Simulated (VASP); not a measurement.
# MoS2 (P6_3/mmc) in VASP: further runs

The runs below take MoS2 through single point, with revPBE, PBEsol.

Everything below comes from runs of VASP 6.6.1. Logs are shortened: lines on timing, memory, paths and dates and some standing lists are left out, and cuts for length are marked.

## Step 1: The cell of the first run

The structure is hexagonal, space group P6_3/mmc (No. 194). Conventional cell: a = 3.169 Å, b = 3.169 Å, c = 12.324 Å, α = 90.00°, β = 90.00°, γ = 120.00°. Mo (site symmetry -6m2) has 6 S at 2.41 Å and 6 Mo at 3.17 Å within 3.2 Å. Within 3.2 Å of S (site symmetry 3m) lie 3 Mo at 2.41 Å and 7 S at 3.13 to 3.17 Å.

## Step 2: Single point, revPBE

Input file INCAR:

```
PREC     = Accurate       # precision mode
ENCUT    = 500            # plane-wave cutoff, eV
EDIFF    = 1E-6           # SCF threshold, eV
ISMEAR   = 0              # smearing method
SIGMA    = 0.1            # smearing width, eV
LREAL    = False          # projectors in reciprocal space
LASPH    = True           # aspherical terms in the spheres
NELM     = 120            # most SCF steps
ALGO     = Normal         # electronic algorithm
ISIF     = 2              # what is computed and relaxed
LWAVE    = False          # write WAVECAR
LCHARG   = False          # write CHGCAR
GGA      = RE             # functional
NBANDS   = 35             # bands
GGA_COMPAT= False
```

Input file KPOINTS:

```
regular mesh
0
Gamma
  8 8 2
```

Input file POSCAR:

```
MoS2
1.0
    3.1690000000      0.0000000000      0.0000000000
   -1.5845000000      2.7444300000      0.0000000000
    0.0000000000      0.0000000000     12.3240000000
Mo S
2 4
Direct
    0.3333333333      0.6666666667      0.2500000000
    0.6666666667      0.3333333333      0.7500000000
    0.3333333333      0.6666666667      0.6230000000
    0.6666666667      0.3333333333      0.1230000000
    0.3333333333      0.6666666667      0.8770000000
    0.6666666667      0.3333333333      0.3770000000
```

Potentials or basis: VASP PAW PBE potentials, release 64 (Mo_sv, S).

Started as:

```
cat potpaw_PBE.64/Mo_sv/POTCAR potpaw_PBE.64/S/POTCAR > POTCAR
mpirun -np 1 vasp_std > vasp.out
```

OUTCAR:

```text
PREC = Accurate
   ENCUT = 500
   EDIFF = 1E-6
   ISMEAR = 0
   LREAL = False
   LASPH = True
   NELM = 120
   ISIF = 2
   GGA = RE

 ion  position               nearest neighbor table
   1  0.333  0.667  0.250-   4 2.41   6 2.41   4 2.41   6 2.41   4 2.41   6 2.41
   2  0.667  0.333  0.750-   3 2.41   5 2.41   3 2.41   5 2.41   3 2.41   5 2.41
   3  0.333  0.667  0.623-   2 2.41   2 2.41   2 2.41
   4  0.667  0.333  0.123-   1 2.41   1 2.41   1 2.41
   5  0.333  0.667  0.877-   2 2.41   2 2.41   2 2.41
   6  0.667  0.333  0.377-   1 2.41   1 2.41   1 2.41

  LATTYP: Found a hexagonal cell.
 ALAT       =     3.1690000000
 C/A-ratio  =     3.8889239508

  Lattice vectors:

 A1 = (   3.1690000000,   0.0000000000,   0.0000000000)
 A2 = (  -1.5845000000,   2.7444300000,   0.0000000000)
 A3 = (   0.0000000000,   0.0000000000,  12.3240000000)

Analysis of symmetry for initial positions (statically):
=====================================================================
 Subroutine PRICEL returns:
 Original cell was already a primitive cell.

 Routine SETGRP: Setting up the symmetry group for a
 hexagonal supercell.

 Subroutine GETGRP returns: Found 24 space group operations
 (whereof 12 operations were pure point group operations)
 out of a pool of 24 trial point group operations.

The static configuration has the point symmetry D_3d.
 The point group associated with its full space group is D_6h.

Analysis of symmetry for dynamics (positions and initial velocities):
=====================================================================
 Subroutine PRICEL returns:
 Original cell was already a primitive cell.

 Routine SETGRP: Setting up the symmetry group for a
 hexagonal supercell.

 Subroutine GETGRP returns: Found 24 space group operations
 (whereof 12 operations were pure point group operations)
 out of a pool of 24 trial point group operations.

The dynamic configuration has the point symmetry D_3d.
 The point group associated with its full space group is D_6h.

 Subroutine INISYM returns: Found 24 space group operations
 (whereof 12 operations are pure point group operations),
 and found     1 'primitive' translations

----------------------------------------------------------------------------------------

                                     Primitive cell

  volume of cell :     107.1830

  direct lattice vectors                    reciprocal lattice vectors
     3.169000000  0.000000000  0.000000000     0.315556958  0.182187194  0.000000000
    -1.584500000  2.744430000  0.000000000     0.000000000  0.364374387  0.000000000
     0.000000000  0.000000000 12.324000000     0.000000000  0.000000000  0.081142486

  length of vectors
     3.169000000  3.168996099 12.324000000     0.364373939  0.364374387  0.081142486

  position of ions in fractional coordinates (direct lattice)
     0.333333333  0.666666667  0.250000000
     0.666666667  0.333333333  0.750000000
     0.333333333  0.666666667  0.623000000
     0.666666667  0.333333333  0.123000000
     0.333333333  0.666666667  0.877000000
     0.666666667  0.333333333  0.377000000

  ion indices of the primitive-cell ions
   primitive index   ion index
                 1           1
                 2           2
                 3           3
                 4           4
                 5           5
                 6           6

----------------------------------------------------------------------------------------

 KPOINTS: regular mesh

Automatic generation of k-mesh.
 Grid dimensions read from file:
 generate k-points for:    8    8    2

 Generating k-lattice:

  Cartesian coordinates                     Fractional coordinates (reciprocal lattice)
     0.039444620  0.022773399  0.000000000     0.125000000  0.000000000  0.000000000
     0.000000000  0.045546798  0.000000000     0.000000000  0.125000000  0.000000000
     0.000000000  0.000000000  0.040571243     0.000000000  0.000000000  0.500000000

  Length of vectors
     0.045546742  0.045546798  0.040571243

  Shift w.r.t. Gamma in fractional coordinates (k-lattice)
     0.000000000  0.000000000  0.000000000

 Subroutine IBZKPT returns following result:
 ===========================================

 Found     20 irreducible k-points:

 Following reciprocal coordinates:
            Coordinates               Weight
  0.000000  0.000000  0.000000      1.000000
  0.125000  0.000000  0.000000      6.000000
  0.250000  0.000000  0.000000      6.000000
  0.375000  0.000000  0.000000      6.000000
  0.500000  0.000000  0.000000      3.000000
  0.125000  0.125000  0.000000      6.000000
[... 12 lines left out ...]
  0.250000  0.250000  0.500000      6.000000
  0.375000  0.250000  0.500000      6.000000
   k-points           NKPTS =     20   k-points in BZ     NKDIM =     20   number of bands    NBANDS=     35
   number of dos      NEDOS =    301   number of ions     NIONS =      6
   total plane-waves  NPLWV =  51840
   dimension x,y,z NGX =    24 NGY =   24 NGZ =   90
   dimension x,y,z NGXF=    48 NGYF=   48 NGZF=  180
   ions per type =               2   4
   NGX,Y,Z   is equivalent  to a cutoff of  12.59, 12.59, 12.14 a.u.
   NGXF,Y,Z  is equivalent  to a cutoff of  25.18, 25.18, 24.28 a.u.
 SYSTEM =  unknown system
   PREC   = accura    normal or accurate (medium, high low for compatibility)
   ISTART =      0    job   : 0-new  1-cont  2-samecut
   ICHARG =      2    charge: 1-file 2-atom 10-const
   ISPIN  =      1    spin polarized calculation?
   LNONCOLLINEAR =      F non collinear calculations
   LSORBIT =      F    spin-orbit coupling
   LASPH  =      T    aspherical Exc in radial PAW
   ENCUT  =  500.0 eV  36.75 Ry    6.06 a.u.   5.78  5.78 22.47*2*pi/ulx,y,z
   NELM   =    120;   NELMIN=  2; NELMDL= -5     # of ELM steps
   EDIFF  = 0.1E-05   stopping-criterion for ELM
   LREAL  =      F    real-space projection
[... 7 lines left out ...]
   TEBEG  =    0.0;   TEEND  =   0.0 temperature during run
   PSTRESS=    0.0 pullay stress
   NELECT =      52.0000    total number of electrons
   NUPDOWN=      -1.0000    fix difference up-down
   EMIN   =  10.00;   EMAX   =-10.00  energy-range for DOS
   EFERMI =   0.00;   METHOD = LEGACY
   ISMEAR =     0;   SIGMA  =   0.10  broadening in eV -4-tet -1-fermi 0-gaus
   EFERMI_NEDOS =   21; number of points for ismear=-14 and -15
   IALGO  =     38    algorithm
   IMIX   =      4    mixing-type and parameters
     AMIX     =   0.40;   BMIX     =  1.00
     AMIX_MAG =   1.60;   BMIX_MAG =  1.00
  volume/ion in A,a.u.               =      17.86       120.55
  Fermi-wavevector in a.u.,A,eV,Ry     =   1.286374  2.430894 22.514350  1.654758
  Thomas-Fermi vector in A             =   2.418452
   LORBIT       =      0    0 simple, 1 ext, 2 COOP (PROOUT), +10 PAW based schemes
   GGA     = RE    functional components
   LHFCALC =     F    Hartree Fock is set to
   AEXX    =    0.0000 exact exchange contribution
   IVDW    =     0    specifies the selected vdW correction
   LEPSILON=     F    determine dielectric tensor
   LRPA    =     F    only Hartree local field effects (RPA)
 non-spin polarized calculation
 Gauss-broadening in eV      SIGMA  =   0.10
  energy-cutoff  :      500.00
  volume of cell :      107.18
 maximum number of plane-waves:      2744
 NGX is ok and might be reduce to    24

 number of electron      51.9999991 magnetization

 Free energy of the ion-electron system (eV)
  ---------------------------------------------------
  ext. energy  EPLUGINS =         0.00000000
  ---------------------------------------------------
  free energy    TOTEN  =       -41.39593379 eV

  energy without entropy =      -41.39593379  energy(sigma->0) =      -41.39593379

 E-fermi :   8.0713     XC(G=0): -10.7080

 val. band max:        7.5404161682   @ k =   0.0000   0.0000   0.0000
 cond. band min:       8.5679151465   @ k =   0.2500   0.1250   0.0000
 fundamental gap:      1.0274989783
 Fermi energy:         8.0713293627

 k-point     1 :       0.0000    0.0000    0.0000
  band No.  band energies     occupation
      1     -53.9646      2.00000
      2     -53.9646      2.00000
      3     -28.1109      2.00000
      4     -28.1108      2.00000
      5     -27.8948      2.00000
      6     -27.8947      2.00000
[... 27 lines left out ...]
     34       9.9902      0.00000
     35      13.1726      0.00000

 k-point     2 :       0.1250    0.0000    0.0000
  band No.  band energies     occupation
      1     -53.9588      2.00000
      2     -53.9588      2.00000
      3     -28.0995      2.00000
      4     -28.0994      2.00000
      5     -27.9527      2.00000
      6     -27.9527      2.00000
[... 27 lines left out ...]
     34      10.0905      0.00000
     35      14.1729      0.00000

 k-point     3 :       0.2500    0.0000    0.0000
  band No.  band energies     occupation
      1     -53.9449      2.00000
      2     -53.9449      2.00000
      3     -28.0906      2.00000
      4     -28.0906      2.00000
      5     -28.0719      2.00000
      6     -28.0719      2.00000
[... 27 lines left out ...]
     34      10.8005      0.00000
     35      15.0206      0.00000
[... 571 lines left out ...]
 k-point    19 :       0.2500    0.2500    0.5000
  band No.  band energies     occupation
      1     -53.9250      2.00000
      2     -53.9250      2.00000
      3     -28.2097      2.00000
      4     -28.2097      2.00000
      5     -28.0578      2.00000
      6     -28.0578      2.00000
[... 27 lines left out ...]
     34      11.5544      0.00000
     35      14.5658      0.00000

 k-point    20 :       0.3750    0.2500    0.5000
  band No.  band energies     occupation
      1     -53.9209      2.00000
      2     -53.9209      2.00000
      3     -28.2143      2.00000
      4     -28.2143      2.00000
      5     -28.1022      2.00000
      6     -28.1022      2.00000
[... 27 lines left out ...]
     34      11.6658      0.00000
     35      14.0990      0.00000

------------------------ aborting loop because EDIFF is reached ----------------------------------------

  FORCE on cell =-STRESS in cart. coord.  units (eV):
  Direction    XX          YY          ZZ          XY          YZ          ZX
  --------------------------------------------------------------------------------------
  -------------------------------------------------------------------------------------
  Total        2.4128612      2.4128533      2.7080775     -0.0000000      0.0000000      0.0000000
  in kB       36.0675658     36.0674474     40.4804741     -0.0000000      0.0000000      0.0000000
  external PRESSURE =      37.5384958 kB  Pullay stress =       0.0000000 kB

 VOLUME and BASIS-vectors are now :
 -----------------------------------------------------------------------------
  energy-cutoff  :      500.00
  volume of cell :      107.18
      direct lattice vectors                 reciprocal lattice vectors
     3.169000000  0.000000000  0.000000000     0.315556958  0.182187194  0.000000000
    -1.584500000  2.744430000  0.000000000     0.000000000  0.364374387  0.000000000
     0.000000000  0.000000000 12.324000000     0.000000000  0.000000000  0.081142486

 POSITION                                       TOTAL-FORCE (eV/Angst)
 -----------------------------------------------------------------------------------
     -0.00000      1.82962      3.08100        -0.000000      0.000000     -0.000000
      1.58450      0.91481      9.24300         0.000000     -0.000000     -0.000000
     -0.00000      1.82962      7.67785        -0.000000     -0.000000      0.041172
      1.58450      0.91481      1.51585         0.000000      0.000000      0.041172
     -0.00000      1.82962     10.80815        -0.000000     -0.000000     -0.041172
      1.58450      0.91481      4.64615         0.000000      0.000000     -0.041172
 -----------------------------------------------------------------------------------
    total drift:                               -0.000000      0.000000     -0.000000

  FREE ENERGIE OF THE ION-ELECTRON SYSTEM (eV)
  ---------------------------------------------------
  free  energy   TOTEN  =       -41.3959337910 eV

  energy  without entropy=      -41.3959337910  energy(sigma->0) =      -41.39593379
```

Run time: 69 s. Hardware: 1 thread of Intel Xeon (Emerald Rapids), shared host; peak memory 0.24 GiB.

Results:

```yaml
Free_energy: -41.3959 eV
Pressure: 3.8 GPa
Largest_force: 0.041 eV/Å
Band_gap_on_the_k_mesh: 1.03 eV (least direct gap 1.94 eV)
```

Forces on the atoms (eV/Å):
```
Mo   0.000  0.000  0.000
Mo   0.000  0.000  0.000
S    0.000  0.000  0.041
S    0.000  0.000  0.041
S    0.000  0.000 -0.041
S    0.000  0.000 -0.041
```

Caveat: the cell stands under pressure; the PAW data sets were made with another functional, which shifts forces and pressure a little; this functional lacks dispersion, which binds layers or chains, so the pressure and a relaxed spacing across them are unreliable. A k mesh can miss the band edges.

## Step 3: Single point, PBEsol

Input file INCAR:

```
PREC = Accurate
ENCUT = 500
EDIFF = 1E-6
ISMEAR = 0
SIGMA = 0.1
LREAL = F
LASPH = T
NELM = 120
ALGO = Normal
ISIF = 2
LWAVE = F
LCHARG = F
GGA = PS
NBANDS = 35
GGA_COMPAT = F
```

KPOINTS is that of step 2.

POSCAR is that of step 2.

Potentials or basis: VASP PAW PBE potentials, release 64 (Mo_sv, S).

Started as:

```
cat potpaw_PBE.64/Mo_sv/POTCAR potpaw_PBE.64/S/POTCAR > POTCAR
mpirun -np 1 vasp_std > vasp.out
```

It took 57 s on 1 thread of Intel Xeon (Emerald Rapids), shared host; peak memory 0.24 GiB.

It converged, with:

```
Free energy            : -46.8783 eV
Pressure               : -3.0 GPa
Largest force          : 0.311 eV/Å
Band gap on the k mesh : 0.95 eV (least direct gap 1.94 eV)
```

Forces in eV/Å, atoms in the order of the input:
```
Mo   0.000  0.000  0.000
Mo   0.000  0.000  0.000
S    0.000  0.000  0.311
S    0.000  0.000  0.311
S    0.000  0.000 -0.311
S    0.000  0.000 -0.311
```

Stress tensor (GPa, compression positive):
```
-3.28  0.00  0.00
 0.00 -3.28  0.00
 0.00  0.00 -2.38
```

Levels at points of the mesh, in eV from the valence-band top:
| k point | band 24 | band 25 | band 26 | band 27 | band 28 | band 29 |
| --- | --- | --- | --- | --- | --- | --- |
| (0.00, 0.00, 0.00) | -1.18 | -1.17 | 0.00 | 2.11 | 2.11 | 2.13 |
| (0.50, 0.00, 0.00) | -1.51 | -1.42 | -1.29 | 1.61 | 1.65 | 1.99 |
| (0.00, 0.00, 0.50) | -2.15 | -0.27 | -0.27 | 2.11 | 2.11 | 2.11 |
| (0.50, 0.00, 0.50) | -1.62 | -1.35 | -1.35 | 1.63 | 1.63 | 2.14 |

Caveat: the PAW data sets were made with another functional, which shifts forces and pressure a little; this functional lacks dispersion, which binds layers or chains, so the pressure and a relaxed spacing across them are unreliable. A k mesh can miss the band edges.
